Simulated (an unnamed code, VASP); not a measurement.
# Two plane-wave programs on AlCu3

```
Al Cu
1.0
     3.64182    0.00000    0.00000
     0.00000    3.64182    0.00000
     0.00000    0.00000    3.64182
Al Cu
1 3
Direct
  0.01824 0.00000 0.00000
  0.51054 0.50000 0.00000
  0.51054 0.00000 0.50000
  0.97117 0.50000 0.50000
```

Change from the starting cell: mode 7 (199.8 1/cm) frozen in, largest displacement +0.105 Å.

Alike in both runs: task single point; functional r2SCAN; k mesh 14 × 14 × 14; occupations gaussian, width 0.15 eV; no spin polarisation.

```csv
,VASP,unnamed code
version,VASP 6.6.1,unnamed code
potentials or method,"VASP PAW PBE potentials, release 64 (Al, Cu)","scalar-relativistic, plane waves, PAW"
plane-wave cutoff (eV),520,500
valence electrons in the cell,36,60
```

```tsv
	VASP	unnamed code	unnamed code less VASP
gap on the k mesh at the Fermi level (eV)	none	none	-
pressure (GPa)	1.2	0.9	-0.30
traceless stress, the component that is largest in VASP (GPa)	-0.13	0.01	+0.136
rms of the force components (eV/Å)	0.336	0.331	-0.0048
```

VASP's potentials were made for PBE, not for r2SCAN. Atom by atom the forces differ by 0.005 eV/Å (rms over components). A gap of «none» marks a metal or a gap that the smearing closes. The functional is the same, so the differences come from potentials, cutoffs and numerics. VASP's potentials hold 36 valence electrons a cell and the unnamed code's 60, so a difference there can come from the potentials and not from the codes.

Run times:

- unnamed code: 57 s of wall time on 2 threads of a virtual AMD Turin (Zen 5), started by `dft run input.yaml --threads 2 --pin off --max-ram 5120MiB --backend cpu --events-out ev --progress --plain --runs-dir out`.

Each run was timed once on a host shared with other jobs, which can slow it. A run may also have computed things that aren't shown. The unnamed code was a development build. These times show the scale of the cost.
